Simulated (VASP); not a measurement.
Here is a VASP 6.6.1 calculation.

The input INCAR:

```
PREC = Accurate ; ENCUT = 500
EDIFF = 1E-6 ; ISMEAR = -1
SIGMA = 0.05 ; LREAL = F
LASPH = T ; NELM = 120
ALGO = Normal ; ISIF = 2
LWAVE = F ; LCHARG = F
GGA = PS ; NBANDS = 26
GGA_COMPAT = F
```

File KPOINTS:

```
regular mesh
0
Gamma
  10 10 10
```

Contents of POSCAR:

```
MnSb
1.0
    0.0000000000      2.7950160000      2.7950160000
    5.5900320000      0.0000000000      5.5900320000
    2.7950160000      2.7950160000      0.0000000000
Mn Sb
2 2
Direct
    0.0000000000      0.0000000000      0.0000000000
    0.0000000000      0.5000000000      0.0000000000
    0.5000000000      0.2500000000      0.5000000000
    0.5000000000      0.7500000000      0.5000000000
```

Potentials or basis: VASP PAW PBE potentials, release 64 (Mn_pv, Sb).

Run with:

```sh
$ cat potpaw_PBE.64/Mn_pv/POTCAR potpaw_PBE.64/Sb/POTCAR > POTCAR
$ mpirun -np 1 vasp_std > vasp.out
```

(1) What does it give for the pressure?

(2) Estimate the band gap on the k mesh.

## Answers

(1) -17.6 GPa.

(2) zero (bands 18 and 19 overlap by 0.01 eV).

Caveat: the cell stands under tension; the PAW data sets were made with another functional, which shifts forces and pressure a little; spin-orbit coupling is left out, which moves the levels of the heavy elements; the run has no spin polarisation.

The PBEsol single point behind this (4 atoms in its input) took 4.1 min of wall time on one MPI rank of Intel Xeon (Emerald Rapids). The host was shared, so the time is rough.
